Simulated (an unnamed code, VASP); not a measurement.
## One calculation of BN, two programs

```xyz
4
Lattice="2.4883 0.0000 0.0000 -1.2442 2.1550 0.0000 0.0000 0.0000 6.4943" Properties=species:S:1:pos:R:3 pbc="T T T"
B     0.0000    1.4366    1.6236
B     1.2442    0.7183    4.8708
N     0.0000    1.4366    4.8708
N     1.2442    0.7183    1.6236
```

Alike in both runs: functional LDA; k mesh 12 × 12 × 4; occupations gaussian, width 0.02 eV; no spin polarisation.

The unnamed code relaxed the structure, and its values are those at the end. VASP's run is a single point on that final structure, the one shown.

|  | VASP | unnamed code |
| --- | --- | --- |
| version | VASP 6.6.1 | unnamed code |
| potentials or method | VASP PAW LDA potentials, release 64 (B, N), cutoff 600 eV | scalar-relativistic, plane waves, PAW |
| valence electrons in the cell | 16 | 16 |

The unnamed code gave:

* gap on the k mesh at the Fermi level (eV): 4.07
* least direct gap on the mesh (eV): 4.48
* pressure (GPa): 0.0

Problem. Estimate VASP's values.

Solution. gap on the k mesh at the Fermi level (eV): 4.05; least direct gap on the mesh (eV): 4.47; pressure (GPa): 0.5.

LDA's correlation is that of Perdew and Zunger in VASP and of Perdew and Wang (1992) in the unnamed code.

Time and hardware:

- unnamed code: 5.2 s of wall time on 2 threads of an Intel Xeon Platinum 8375C (Ice Lake), started by `dft run input.yaml --threads 2 --pin off --max-ram 6144MiB --backend cpu --events-out ev --progress --plain --runs-dir out`.

Each time is that of a single run on a shared host, so it is rough. The unnamed code's time covers its whole relaxation, of 6 steps. The unnamed code was a development build.
